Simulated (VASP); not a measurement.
# Au (I4_1/amd) in VASP: single point with PBE

Aim: the single point of Au with PBE.

All numbers are computed with VASP 6.6.1; they aren't measurements. Logs are shortened: lines on timing, memory, paths and dates and some standing lists are left out, and cuts for length are marked.

### Step 1. The cell of the first run

Symmetry: I4_1/amd, No. 141, tetragonal system. The conventional cell has a = 4.313 Å, b = 4.313 Å, c = 6.161 Å, α = 90.00°, β = 90.00°, γ = 90.00°. Au (site symmetry -4m2) has 4 Au at 2.65 Å within 3.5 Å.

### Step 2. Single point, PBE (x and y stretched by -1 %, z held)

File INCAR:

```
PREC = Accurate
ENCUT = 520
EDIFF = 1E-7
ISMEAR = -1
SIGMA = 0.05
LREAL = F
LASPH = T
NELM = 60
ALGO = Normal
ISIF = 2
LWAVE = F
LCHARG = T
GGA = PE
LELF = T
LVHAR = T
NBANDS = 18
```

File KPOINTS:

```
Automatic mesh
0
Gamma
  10 10 10
```

File POSCAR:

```
Au
1.0
    0.0000000000      3.0495003610      3.0803033950
    3.0495003610      0.0000000000      3.0803033950
    3.0495003610      3.0495003610      0.0000000000
Au
2
Direct
    0.0000000000      0.0000000000      0.0000000000
    0.2500000000      0.2500000000      0.2500000000
```

Potentials or basis: VASP PAW PBE potentials, release 64 (Au).

Started as:

```
> cat potpaw_PBE.64/Au/POTCAR > POTCAR
> mpirun -np 1 vasp_std > vasp.out
```

OUTCAR:

```text
PREC = Accurate
   ENCUT = 520
   EDIFF = 1E-7
   ISMEAR = -1
   LREAL = F
   LASPH = T
   NELM = 60
   ISIF = 2
   GGA = PE

 ion  position               nearest neighbor table
   1  0.000  0.000  0.000-   2 2.65   2 2.65   2 2.65   2 2.65
   2  0.250  0.250  0.250-   1 2.65   1 2.65   1 2.65   1 2.65

  LATTYP: Found a body centered tetragonal cell.
 ALAT       =     4.3126447690
 C/A-ratio  =     1.4284985479

  Lattice vectors:

 A1 = (  -3.0495003610,   0.0000000000,   3.0803033950)
 A2 = (   3.0495003610,   0.0000000000,   3.0803033950)
 A3 = (   0.0000000000,   3.0495003610,  -3.0803033950)

Analysis of symmetry for initial positions (statically):
=====================================================================
 Subroutine PRICEL returns:
 Original cell was already a primitive cell.

 Routine SETGRP: Setting up the symmetry group for a
 body centered tetragonal supercell.

 Subroutine GETGRP returns: Found 16 space group operations
 (whereof  8 operations were pure point group operations)
 out of a pool of 16 trial point group operations.

The static configuration has the point symmetry D_2d.
 The point group associated with its full space group is D_4h.

Analysis of symmetry for dynamics (positions and initial velocities):
=====================================================================
 Subroutine PRICEL returns:
 Original cell was already a primitive cell.

 Routine SETGRP: Setting up the symmetry group for a
 body centered tetragonal supercell.

 Subroutine GETGRP returns: Found 16 space group operations
 (whereof  8 operations were pure point group operations)
 out of a pool of 16 trial point group operations.

The dynamic configuration has the point symmetry D_2d.
 The point group associated with its full space group is D_4h.

 Subroutine INISYM returns: Found 16 space group operations
 (whereof  8 operations are pure point group operations),
 and found     1 'primitive' translations

----------------------------------------------------------------------------------------

                                     Primitive cell

  volume of cell :      57.2903

  direct lattice vectors                    reciprocal lattice vectors
     0.000000000  3.049500361  3.080303395    -0.163961286  0.163961286  0.162321673
     3.049500361  0.000000000  3.080303395     0.163961286 -0.163961286  0.162321673
     3.049500361  3.049500361  0.000000000     0.163961286  0.163961286 -0.162321673

  length of vectors
     4.334480529  4.334480529  4.312644769     0.283045812  0.283045812  0.283045812

  position of ions in fractional coordinates (direct lattice)
     0.000000000  0.000000000  0.000000000
     0.250000000  0.250000000  0.250000000

  ion indices of the primitive-cell ions
   primitive index   ion index
                 1           1
                 2           2

----------------------------------------------------------------------------------------

 KPOINTS: Automatic mesh

Automatic generation of k-mesh.
 Grid dimensions read from file:
 generate k-points for:   10   10   10

 Generating k-lattice:

  Cartesian coordinates                     Fractional coordinates (reciprocal lattice)
    -0.016396129  0.016396129  0.016232167     0.100000000  0.000000000  0.000000000
     0.016396129 -0.016396129  0.016232167     0.000000000  0.100000000  0.000000000
     0.016396129  0.016396129 -0.016232167     0.000000000  0.000000000  0.100000000

  Length of vectors
     0.028304581  0.028304581  0.028304581

  Shift w.r.t. Gamma in fractional coordinates (k-lattice)
     0.000000000  0.000000000  0.000000000

 Subroutine IBZKPT returns following result:
 ===========================================

 Found    102 irreducible k-points:

 Following reciprocal coordinates:
            Coordinates               Weight
  0.000000  0.000000  0.000000      1.000000
  0.100000 -0.000000  0.000000      8.000000
  0.200000 -0.000000  0.000000      8.000000
  0.300000  0.000000  0.000000      8.000000
  0.400000 -0.000000  0.000000      8.000000
  0.500000 -0.000000  0.000000      4.000000
[... 16 lines left out ...]
  0.300000  0.300000  0.000000      2.000000
  0.400000  0.300000  0.000000      8.000000
 [... further k-points ...]
   k-points           NKPTS =    102   k-points in BZ     NKDIM =    102   number of bands    NBANDS=     18
   number of dos      NEDOS =    301   number of ions     NIONS =      2
   total plane-waves  NPLWV =  32768
   dimension x,y,z NGX =    32 NGY =   32 NGZ =   32
   dimension x,y,z NGXF=    64 NGYF=   64 NGZF=   64
   ions per type =               2
   NGX,Y,Z   is equivalent  to a cutoff of  12.27, 12.27, 12.34 a.u.
   NGXF,Y,Z  is equivalent  to a cutoff of  24.55, 24.55, 24.67 a.u.
 SYSTEM =  unknown system
   PREC   = accura    normal or accurate (medium, high low for compatibility)
   ISTART =      0    job   : 0-new  1-cont  2-samecut
   ICHARG =      2    charge: 1-file 2-atom 10-const
   ISPIN  =      1    spin polarized calculation?
   LNONCOLLINEAR =      F non collinear calculations
   LSORBIT =      F    spin-orbit coupling
   LASPH  =      T    aspherical Exc in radial PAW
   ENCUT  =  520.0 eV  38.22 Ry    6.18 a.u.   8.06  8.06  8.02*2*pi/ulx,y,z
   NELM   =     60;   NELMIN=  2; NELMDL= -5     # of ELM steps
   EDIFF  = 0.1E-06   stopping-criterion for ELM
   LREAL  =      F    real-space projection
   EDIFFG = 0.1E-05   stopping-criterion for IOM
   NSW    =      0    number of steps for IOM
   IBRION =     -1    ionic relax: 0-MD 1-quasi-New 2-CG
   NFREE  =      0    steps in history (QN), initial steepest desc. (CG)
   ISIF   =      2    stress and relaxation
   ISYM   =      2    0-nonsym 1-usesym 2-fastsym
   POTIM  = 0.5000    time-step for ionic-motion
   TEBEG  =    0.0;   TEEND  =   0.0 temperature during run
   PSTRESS=    0.0 pullay stress
   NELECT =      22.0000    total number of electrons
   NUPDOWN=      -1.0000    fix difference up-down
   EMIN   =  10.00;   EMAX   =-10.00  energy-range for DOS
   EFERMI =   0.00;   METHOD = LEGACY
   ISMEAR =    -1;   SIGMA  =   0.05  broadening in eV -4-tet -1-fermi 0-gaus
   EFERMI_NEDOS =   21; number of points for ismear=-14 and -15
   IALGO  =     38    algorithm
   IMIX   =      4    mixing-type and parameters
     AMIX     =   0.40;   BMIX     =  1.00
     AMIX_MAG =   1.60;   BMIX_MAG =  1.00
  volume/ion in A,a.u.               =      28.65       193.31
  Fermi-wavevector in a.u.,A,eV,Ry     =   1.189932  2.248645 19.265005  1.415938
  Thomas-Fermi vector in A             =   2.326028
   LORBIT       =      0    0 simple, 1 ext, 2 COOP (PROOUT), +10 PAW based schemes
   GGA     = PE    functional components
   LHFCALC =     F    Hartree Fock is set to
   AEXX    =    0.0000 exact exchange contribution
   IVDW    =     0    specifies the selected vdW correction
   LEPSILON=     F    determine dielectric tensor
   LRPA    =     F    only Hartree local field effects (RPA)
 non-spin polarized calculation
  energy-cutoff  :      520.00
  volume of cell :       57.29
 maximum number of plane-waves:      1564
   NGX = 17   NGY = 17   NGZ = 17

 number of electron      21.9999999 magnetization

 Free energy of the ion-electron system (eV)
  ---------------------------------------------------
  ext. energy  EPLUGINS =         0.00000000
  ---------------------------------------------------
  free energy    TOTEN  =        -5.01969380 eV

  energy without entropy =       -5.01584313  energy(sigma->0) =       -5.01776847

 E-fermi :   2.9449     XC(G=0):  -9.4051

 val. band max:        2.9250887795   @ k =   0.5000   0.1000   0.0000
 cond. band min:       3.1145761671   @ k =  -0.4000   0.4000   0.0000
 fundamental gap:      0.1894873876
 Fermi energy:         2.9448819539

 k-point     1 :       0.0000    0.0000    0.0000
  band No.  band energies     occupation
      1      -3.0401      2.00000
      2      -1.1555      2.00000
      3      -1.1432      2.00000
      4      -1.1432      2.00000
      5      -1.1220      2.00000
      6      -1.1200      2.00000
[... 10 lines left out ...]
     17      13.5893      0.00000
     18      13.5920      0.00000

 k-point     2 :       0.1000   -0.0000    0.0000
  band No.  band energies     occupation
      1      -2.9232      2.00000
      2      -1.2697      2.00000
      3      -1.2649      2.00000
      4      -1.1458      2.00000
      5      -0.9799      2.00000
      6      -0.9667      2.00000
[... 10 lines left out ...]
     17      14.1843      0.00000
     18      14.1901      0.00000

 k-point     3 :       0.2000   -0.0000    0.0000
  band No.  band energies     occupation
      1      -2.6007      2.00000
      2      -1.3358      2.00000
      3      -1.3327      2.00000
      4      -1.1686      2.00000
      5      -0.8421      2.00000
      6      -0.8287      2.00000
[... 10 lines left out ...]
     17      14.4725      0.00000
     18      14.7378      0.00000

 k-point     4 :       0.3000    0.0000    0.0000
  band No.  band energies     occupation
      1      -2.1743      2.00000
      2      -1.3388      2.00000
      3      -1.3266      2.00000
      4      -1.1961      2.00000
      5      -0.7944      2.00000
      6      -0.7819      2.00000
[... 375 lines left out ...]
      4      -1.1431      2.00000
      5      -0.9051      2.00000
      6      -0.4727      2.00000
[... 10 lines left out ...]
     17      14.4638      0.00000
     18      15.0243      0.00000

 k-point    23 :       0.3000    0.3000    0.0000
  band No.  band energies     occupation
      1      -1.8134      2.00000
      2      -1.6331      2.00000
      3      -1.2157      2.00000
      4      -1.2157      2.00000
      5      -0.5815      2.00000
      6      -0.3755      2.00000
[... 10 lines left out ...]
     17      17.9721      0.00000
     18      17.9721      0.00000

 k-point    24 :       0.4000    0.3000    0.0000
  band No.  band energies     occupation
      1      -1.6231      2.00000
      2      -1.5156      2.00000
      3      -1.2688      2.00000
      4      -1.2401      2.00000
      5      -0.4261      2.00000
      6      -0.4156      2.00000
[... 10 lines left out ...]
     17      17.4998      0.00000
     18      18.2589      0.00000

 [... further k-points ...]
[... 5 lines left out ...]
  --------------------------------------------------------------------------------------
  -------------------------------------------------------------------------------------
  Total        0.3566813      0.3566813      0.3857132      0.0000000      0.0000000      0.0000000
  in kB        9.9749336      9.9749336     10.7868384      0.0000000      0.0000000      0.0000000
  external PRESSURE =      10.2455686 kB  Pullay stress =       0.0000000 kB

 VOLUME and BASIS-vectors are now :
 -----------------------------------------------------------------------------
  energy-cutoff  :      520.00
  volume of cell :       57.29
      direct lattice vectors                 reciprocal lattice vectors
     0.000000000  3.049500361  3.080303395    -0.163961286  0.163961286  0.162321673
     3.049500361  0.000000000  3.080303395     0.163961286 -0.163961286  0.162321673
     3.049500361  3.049500361  0.000000000     0.163961286  0.163961286 -0.162321673

 POSITION                                       TOTAL-FORCE (eV/Angst)
 -----------------------------------------------------------------------------------
      0.00000      0.00000      0.00000        -0.000000     -0.000000     -0.000000
      1.52475      1.52475      1.54015         0.000000      0.000000      0.000000
 -----------------------------------------------------------------------------------
    total drift:                               -0.000000      0.000000      0.000000

  FREE ENERGIE OF THE ION-ELECTRON SYSTEM (eV)
  ---------------------------------------------------
  free  energy   TOTEN  =        -5.0196937967 eV

  energy  without entropy=       -5.0158431350  energy(sigma->0) =       -5.01776847
```

It took 24 s on 1 thread of Intel Xeon 6975P-C (Granite Rapids), shared host; peak memory 0.23 GiB.

What came out:

* Free energy: -5.0197 eV
* Pressure: 1.0 GPa
* Band gap on the k mesh: zero (band 11 reaches 3.25 eV, above the bottom of band 12 at 2.59 eV)

Stress tensor (GPa, compression positive):
```
1.00 0.00 0.00
0.00 1.00 0.00
0.00 0.00 1.08
```

Caveat: the cell differs from its parent crystal (x and y stretched by -1 %, z held); spin-orbit coupling is left out, which moves the levels of the heavy elements.
